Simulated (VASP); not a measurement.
# MgSe (hm.bB) (F-43m) in VASP: single point with PBEsol

Aim: the single point of MgSe (hm.bB) with PBEsol.

Program: VASP 6.6.1. These are calculated values, not measurements. Logs are shortened: lines on timing, memory, paths and dates and some standing lists are left out, and cuts for length are marked.

## 1. The cell of the first run

It takes space group F-43m (No. 216, cubic). Conventional cell: a = 5.937 Å, b = 5.937 Å, c = 5.937 Å, α = 90.00°, β = 90.00°, γ = 90.00°. Mg (site symmetry -43m) has 4 Se at 2.57 Å within 3.4 Å. Se (site symmetry -43m) has 4 Mg at 2.57 Å within 3.4 Å.

## 2. Single point, PBEsol

Contents of INCAR:

```
SYSTEM = MgSe
  PREC = Accurate
  ENCUT = 600
  EDIFF = 1E-6
  ISMEAR = 0
  SIGMA = 0.02
  LREAL = .False.
  LASPH = .True.
  NELM = 120
  ALGO = Normal
  ISIF = 2
  LWAVE = .False.
  LCHARG = .False.
  GGA = PS
  NBANDS = 11
  GGA_COMPAT = .False.
```

Contents of KPOINTS:

```
regular mesh
0
Gamma
  8 8 8
  0 0 0
```

Contents of POSCAR:

```
MgSe
1.0
    0.0000000000      2.9684320690      2.9684320690
    2.9684320690      0.0000000000      2.9684320690
    2.9684320690      2.9684320690      0.0000000000
Mg Se
1 1
Direct
    0.0000000000      0.0000000000      0.0000000000
    0.2500000000      0.2500000000      0.2500000000
```

Potentials or basis: VASP PAW PBE potentials, release 64 (Mg, Se).

Launch:

```
$ cat potpaw_PBE.64/Mg/POTCAR potpaw_PBE.64/Se/POTCAR > POTCAR
$ mpirun -np 1 vasp_std > vasp.out
```

OUTCAR:

```text
SYSTEM = MgSe
   PREC = Accurate
   ENCUT = 600
   EDIFF = 1E-6
   ISMEAR = 0
   LREAL = .False.
   LASPH = .True.
   NELM = 120
   ISIF = 2
   GGA = PS

 ion  position               nearest neighbor table
   1  0.000  0.000  0.000-   2 2.57   2 2.57   2 2.57   2 2.57
   2  0.250  0.250  0.250-   1 2.57   1 2.57   1 2.57   1 2.57

  LATTYP: Found a face centered cubic cell.
 ALAT       =     5.9368641380

  Lattice vectors:

 A1 = (   0.0000000000,   2.9684320690,   2.9684320690)
 A2 = (   2.9684320690,   0.0000000000,   2.9684320690)
 A3 = (   2.9684320690,   2.9684320690,   0.0000000000)

Analysis of symmetry for initial positions (statically):
=====================================================================
 Subroutine PRICEL returns:
 Original cell was already a primitive cell.

 Routine SETGRP: Setting up the symmetry group for a
 face centered cubic supercell.

 Subroutine GETGRP returns: Found 24 space group operations
 (whereof 24 operations were pure point group operations)
 out of a pool of 48 trial point group operations.

The static configuration has the point symmetry T_d .

Analysis of symmetry for dynamics (positions and initial velocities):
=====================================================================
 Subroutine PRICEL returns:
 Original cell was already a primitive cell.

 Routine SETGRP: Setting up the symmetry group for a
 face centered cubic supercell.

 Subroutine GETGRP returns: Found 24 space group operations
 (whereof 24 operations were pure point group operations)
 out of a pool of 48 trial point group operations.

The dynamic configuration has the point symmetry T_d .

 Subroutine INISYM returns: Found 24 space group operations
 (whereof 24 operations are pure point group operations),
 and found     1 'primitive' translations

----------------------------------------------------------------------------------------

                                     Primitive cell

  volume of cell :      52.3132

  direct lattice vectors                    reciprocal lattice vectors
     0.000000000  2.968432069  2.968432069    -0.168439091  0.168439091  0.168439091
     2.968432069  0.000000000  2.968432069     0.168439091 -0.168439091  0.168439091
     2.968432069  2.968432069  0.000000000     0.168439091  0.168439091 -0.168439091

  length of vectors
     4.197996891  4.197996891  4.197996891     0.291745064  0.291745064  0.291745064

  position of ions in fractional coordinates (direct lattice)
     0.000000000  0.000000000  0.000000000
     0.250000000  0.250000000  0.250000000

  ion indices of the primitive-cell ions
   primitive index   ion index
                 1           1
                 2           2

----------------------------------------------------------------------------------------

 KPOINTS: regular mesh

Automatic generation of k-mesh.
 Grid dimensions read from file:
 generate k-points for:    8    8    8

 Generating k-lattice:

  Cartesian coordinates                     Fractional coordinates (reciprocal lattice)
    -0.021054886  0.021054886  0.021054886     0.125000000  0.000000000  0.000000000
     0.021054886 -0.021054886  0.021054886     0.000000000  0.125000000  0.000000000
     0.021054886  0.021054886 -0.021054886     0.000000000  0.000000000  0.125000000

  Length of vectors
     0.036468133  0.036468133  0.036468133

  Shift w.r.t. Gamma in fractional coordinates (k-lattice)
     0.000000000  0.000000000  0.000000000

 Subroutine IBZKPT returns following result:
 ===========================================

 Found     29 irreducible k-points:

 Following reciprocal coordinates:
            Coordinates               Weight
  0.000000  0.000000  0.000000      1.000000
  0.125000  0.000000  0.000000      8.000000
  0.250000  0.000000  0.000000      8.000000
  0.375000  0.000000  0.000000      8.000000
  0.500000  0.000000  0.000000      4.000000
  0.125000  0.125000  0.000000      6.000000
[... 16 lines left out ...]
  0.500000  0.250000  0.125000     48.000000
 -0.375000  0.250000  0.125000     24.000000
 [... further k-points ...]
   k-points           NKPTS =     29   k-points in BZ     NKDIM =     29   number of bands    NBANDS=     11
   number of dos      NEDOS =    301   number of ions     NIONS =      2
   total plane-waves  NPLWV =  46656
   dimension x,y,z NGX =    36 NGY =   36 NGZ =   36
   dimension x,y,z NGXF=    72 NGYF=   72 NGZF=   72
   ions per type =               1   1
   NGX,Y,Z   is equivalent  to a cutoff of  14.26, 14.26, 14.26 a.u.
   NGXF,Y,Z  is equivalent  to a cutoff of  28.51, 28.51, 28.51 a.u.
 SYSTEM =  MgSe
   PREC   = accura    normal or accurate (medium, high low for compatibility)
   ISTART =      0    job   : 0-new  1-cont  2-samecut
   ICHARG =      2    charge: 1-file 2-atom 10-const
   ISPIN  =      1    spin polarized calculation?
   LNONCOLLINEAR =      F non collinear calculations
   LSORBIT =      F    spin-orbit coupling
   LASPH  =      T    aspherical Exc in radial PAW
   ENCUT  =  600.0 eV  44.10 Ry    6.64 a.u.   8.38  8.38  8.38*2*pi/ulx,y,z
   NELM   =    120;   NELMIN=  2; NELMDL= -5     # of ELM steps
   EDIFF  = 0.1E-05   stopping-criterion for ELM
   LREAL  =      F    real-space projection
   EDIFFG = 0.1E-04   stopping-criterion for IOM
   NSW    =      0    number of steps for IOM
   IBRION =     -1    ionic relax: 0-MD 1-quasi-New 2-CG
   NFREE  =      0    steps in history (QN), initial steepest desc. (CG)
   ISIF   =      2    stress and relaxation
   ISYM   =      2    0-nonsym 1-usesym 2-fastsym
   POTIM  = 0.5000    time-step for ionic-motion
   TEBEG  =    0.0;   TEEND  =   0.0 temperature during run
   PSTRESS=    0.0 pullay stress
   NELECT =       8.0000    total number of electrons
   NUPDOWN=      -1.0000    fix difference up-down
   EMIN   =  10.00;   EMAX   =-10.00  energy-range for DOS
   EFERMI =   0.00;   METHOD = LEGACY
   ISMEAR =     0;   SIGMA  =   0.02  broadening in eV -4-tet -1-fermi 0-gaus
   EFERMI_NEDOS =   21; number of points for ismear=-14 and -15
   IALGO  =     38    algorithm
   IMIX   =      4    mixing-type and parameters
     AMIX     =   0.40;   BMIX     =  1.00
     AMIX_MAG =   1.60;   BMIX_MAG =  1.00
  volume/ion in A,a.u.               =      26.16       176.51
  Fermi-wavevector in a.u.,A,eV,Ry     =   0.875456  1.654372 10.427824  0.766423
  Thomas-Fermi vector in A             =   1.995129
   LORBIT       =      0    0 simple, 1 ext, 2 COOP (PROOUT), +10 PAW based schemes
   GGA     = PS    functional components
   LHFCALC =     F    Hartree Fock is set to
   AEXX    =    0.0000 exact exchange contribution
   IVDW    =     0    specifies the selected vdW correction
   LEPSILON=     F    determine dielectric tensor
   LRPA    =     F    only Hartree local field effects (RPA)
 non-spin polarized calculation
 Gauss-broadening in eV      SIGMA  =   0.02
  energy-cutoff  :      600.00
  volume of cell :       52.31
 maximum number of plane-waves:      1807
 NGX is ok and might be reduce to    36
   NGX = 17   NGY = 17   NGZ = 17

 number of electron       8.0000000 magnetization

 Free energy of the ion-electron system (eV)
  ---------------------------------------------------
  ext. energy  EPLUGINS =         0.00000000
  ---------------------------------------------------
  free energy    TOTEN  =        -8.00604603 eV

  energy without entropy =       -8.00604603  energy(sigma->0) =       -8.00604603

 E-fermi :   0.7133     XC(G=0):  -8.3733

 val. band max:        0.6099503509   @ k =   0.0000   0.0000   0.0000
 cond. band min:       3.1324200593   @ k =   0.0000   0.0000   0.0000
 fundamental gap:      2.5224697084
 Fermi energy:         0.7132782975

 k-point     1 :       0.0000    0.0000    0.0000
  band No.  band energies     occupation
      1     -11.0303      2.00000
      2       0.6100      2.00000
      3       0.6100      2.00000
      4       0.6100      2.00000
      5       3.1324      0.00000
      6       7.6793      0.00000
      7       7.6793      0.00000
      8       7.6793      0.00000
      9      10.8690      0.00000
     10      10.8690      0.00000
     11      12.1808      0.00000

 k-point     2 :       0.1250    0.0000    0.0000
  band No.  band energies     occupation
      1     -10.9562      2.00000
      2      -0.1859      2.00000
      3       0.5488      2.00000
      4       0.5488      2.00000
      5       3.8901      0.00000
      6       7.5071      0.00000
      7       7.8551      0.00000
      8       7.8551      0.00000
      9      10.3051      0.00000
     10      10.3051      0.00000
     11      12.1439      0.00000

 k-point     3 :       0.2500    0.0000    0.0000
  band No.  band energies     occupation
      1     -10.7660      2.00000
      2      -1.4040      2.00000
      3       0.4118      2.00000
      4       0.4118      2.00000
      5       4.6991      0.00000
      6       7.7041      0.00000
      7       7.9311      0.00000
      8       7.9311      0.00000
      9      10.2831      0.00000
     10      10.2831      0.00000
     11      11.3349      0.00000

 k-point     4 :       0.3750    0.0000    0.0000
  band No.  band energies     occupation
      1     -10.5562      2.00000
      2      -2.3149      2.00000
      3       0.2877      2.00000
      4       0.2877      2.00000
      5       4.8000      0.00000
      6       7.6271      0.00000
      7       7.6271      0.00000
      8       8.4127      0.00000
      9      11.3692      0.00000
     10      11.5390      0.00000
     11      11.5390      0.00000
[... 239 lines left out ...]
 k-point    22 :       0.3750    0.2500    0.1250
  band No.  band energies     occupation
      1     -10.6193      2.00000
      2      -1.6204      2.00000
      3      -0.3195      2.00000
      4       0.1836      2.00000
      5       5.6170      0.00000
      6       6.6409      0.00000
      7       7.4774      0.00000
      8       8.9723      0.00000
      9       9.6199      0.00000
     10      12.1805      0.00000
     11      13.7715      0.00000

 k-point    23 :       0.5000    0.2500    0.1250
  band No.  band energies     occupation
      1     -10.4458      2.00000
      2      -2.1100      2.00000
      3      -0.6937      2.00000
      4      -0.0084      2.00000
      5       5.8915      0.00000
      6       6.5792      0.00000
      7       7.7877      0.00000
      8       8.9196      0.00000
      9      10.6696      0.00000
     10      12.7554      0.00000
     11      13.6998      0.00000

 k-point    24 :      -0.3750    0.2500    0.1250
  band No.  band energies     occupation
      1     -10.3695      2.00000
      2      -2.3166      2.00000
      3      -0.8066      2.00000
      4      -0.1093      2.00000
      5       5.9561      0.00000
      6       6.3334      0.00000
      7       8.6522      0.00000
      8       8.8735      0.00000
      9      10.8105      0.00000
     10      12.4274      0.00000
     11      14.0034      0.00000

 [... further k-points ...]

------------------------ aborting loop because EDIFF is reached ----------------------------------------

  FORCE on cell =-STRESS in cart. coord.  units (eV):
  Direction    XX          YY          ZZ          XY          YZ          ZX
  --------------------------------------------------------------------------------------
  -------------------------------------------------------------------------------------
  Total        0.0009335      0.0009335      0.0009335      0.0000000      0.0000000      0.0000000
  in kB        0.0285903      0.0285903      0.0285903      0.0000000      0.0000000      0.0000000
  external PRESSURE =       0.0285903 kB  Pullay stress =       0.0000000 kB

 VOLUME and BASIS-vectors are now :
 -----------------------------------------------------------------------------
  energy-cutoff  :      600.00
  volume of cell :       52.31
      direct lattice vectors                 reciprocal lattice vectors
     0.000000000  2.968432069  2.968432069    -0.168439091  0.168439091  0.168439091
     2.968432069  0.000000000  2.968432069     0.168439091 -0.168439091  0.168439091
     2.968432069  2.968432069  0.000000000     0.168439091  0.168439091 -0.168439091

 POSITION                                       TOTAL-FORCE (eV/Angst)
 -----------------------------------------------------------------------------------
      0.00000      0.00000      0.00000        -0.000000      0.000000     -0.000000
      1.48422      1.48422      1.48422         0.000000     -0.000000      0.000000
 -----------------------------------------------------------------------------------
    total drift:                                0.000000      0.000000      0.000000

  FREE ENERGIE OF THE ION-ELECTRON SYSTEM (eV)
  ---------------------------------------------------
  free  energy   TOTEN  =        -8.0060460275 eV

  energy  without entropy=       -8.0060460275  energy(sigma->0) =       -8.00604603
```

Run time: 21 s. Hardware: 1 thread of Intel Xeon 6975P-C, shared host; peak memory 0.21 GiB.

Results:

| Property | Result |
| --- | --- |
| Free energy | -8.0060 eV |
| Pressure | 0.0 GPa |
| Band gap on the k mesh | 2.52 eV, direct |

Caveat: the PAW data sets were made with another functional, which shifts forces and pressure a little. As with any semilocal functional, this PBEsol gap is likely too small.
